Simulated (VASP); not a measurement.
Input of a VASP 6.6.1 run:

Contents of INCAR:

```
PREC = Accurate ; ENCUT = 520
EDIFF = 1E-7 ; ISMEAR = 0
SIGMA = 0.2 ; LREAL = F
LASPH = T ; NELM = 80
ALGO = Normal ; ISIF = 2
LWAVE = F ; LCHARG = F
GGA = PE ; NBANDS = 44
```

File KPOINTS:

```
regular mesh
0
Gamma
  8 8 2
```

The input POSCAR:

```
ScAlC2N2
1.0
   -0.0015249304     -3.0524836455      0.0017952013
   -3.8523388427      1.5242889231      0.0046985678
    1.9346594668      0.0070730498    -10.8704906562
Sc Al C N
2 2 4 4
Direct
    0.9998892474      0.9999535780      0.9999960924
    1.0000673501      1.0000307105      0.5000069452
    0.4998433633      0.0000293938      0.7500005108
    0.5001655580     -0.0000292474      0.2500037302
    0.3180902539      0.6364800533      0.8778572590
    0.3185903517      0.6364520062      0.3778814534
    0.6815665705      0.3635913490      0.6221328050
    0.6818333515      0.3634863676      0.1221190804
    0.1507481113      0.3016239894      0.8375949937
    0.1511666697      0.3015943834      0.3375959731
    0.8488838217      0.6984436204      0.6624171364
    0.8491553511      0.6983437960      0.1623940203
```

Potentials or basis: VASP PAW PBE potentials, release 64 (Sc_sv, Al, C, N).

Run with:

```sh
$ cat potpaw_PBE.64/Sc_sv/POTCAR potpaw_PBE.64/Al/POTCAR potpaw_PBE.64/C/POTCAR potpaw_PBE.64/N/POTCAR > POTCAR
$ mpirun -np 1 vasp_std > vasp.out
```

Task: Estimate the pressure.

Result: 0.3 GPa.

Task: What does it give for the band gap on the k mesh?

Result: Zero (bands 32 and 33 overlap by 1.33 eV).

Stress tensor (GPa, compression positive):
```
 0.68 -0.07  0.16
-0.07  0.09  0.04
 0.16  0.04  0.26
```

Run time: the PBE single point behind this (12 atoms in its input) took 3.9 min of wall time on one MPI rank of Intel Xeon 6975P-C (Granite Rapids). The host was shared with other jobs, which can slow a run.
